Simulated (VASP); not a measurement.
Here is a VASP 6.6.1 calculation.

The input POSCAR:

```
Ga
1.0
    2.2615000000     -3.8305000000      0.0000000000
    2.2615000000      3.8305000000      0.0000000000
    0.0000000000      0.0000000000      4.5240000000
Ga
4
Direct
    0.8444348044      0.1555651956      0.0819678938
    0.6555651956      0.3444348044      0.5819678938
    0.1555651956      0.8444348044      0.9180321062
    0.3444348044      0.6555651956      0.4180321062
```

Contents of INCAR.step1:

```
SYSTEM = Ga
PREC = Accurate ; ENCUT = 520
ISMEAR = -1 ; SIGMA = 0.05
LREAL = .FALSE. ; LASPH = .TRUE.
NELM = 80 ; NBANDS = 34
GGA = PE ; ALGO = Normal
EDIFF = 1E-4 ; LWAVE = .TRUE.
LCHARG = .FALSE.
```

The input INCAR.step2:

```
SYSTEM = Ga
PREC = Accurate ; ENCUT = 520
EDIFF = 1E-8 ; ISMEAR = -1
SIGMA = 0.05 ; LREAL = .FALSE.
LASPH = .TRUE. ; NELM = 80
ALGO = Normal ; ISIF = 2
LWAVE = .FALSE. ; LCHARG = .FALSE.
METAGGA = R2SCAN ; LMIXTAU = .TRUE.
LEFG = .TRUE. ; NBANDS = 34
ISTART = 1
```

Contents of KPOINTS:

```
regular mesh
0
G
  9 9 7
  0 0 0
```

Potentials or basis: VASP PAW PBE potentials, release 64 (Ga_d).

Launch:

```sh
$ cat potpaw_PBE.64/Ga_d/POTCAR > POTCAR
$ cp INCAR.step1 INCAR
$ mpirun -np 1 vasp_std > vasp.out
$ cp INCAR.step2 INCAR
$ mpirun -np 1 vasp_std > vasp.out
```

Estimate the largest force.

0.042 eV/Å.

What does it give for the pressure?

-1.1 GPa.

Predict the band gap on the k mesh.

zero (bands 26 and 27 overlap by 0.95 eV).

Stress tensor (GPa, compression positive):
```
-1.01  0.00  0.00
 0.00 -1.30  0.00
 0.00  0.00 -1.02
```

Caveat: without QUAD_EFG the Cq values of the log hold for a quadrupole moment of 1 mb, not for the nuclei; the PAW data sets were made with another functional, which shifts forces and pressure a little.

The VASP run behind this (4 atoms in its input) took 29 min (wall time) on one MPI rank of AMD EPYC (Zen 3). The host was shared, so the time is rough.
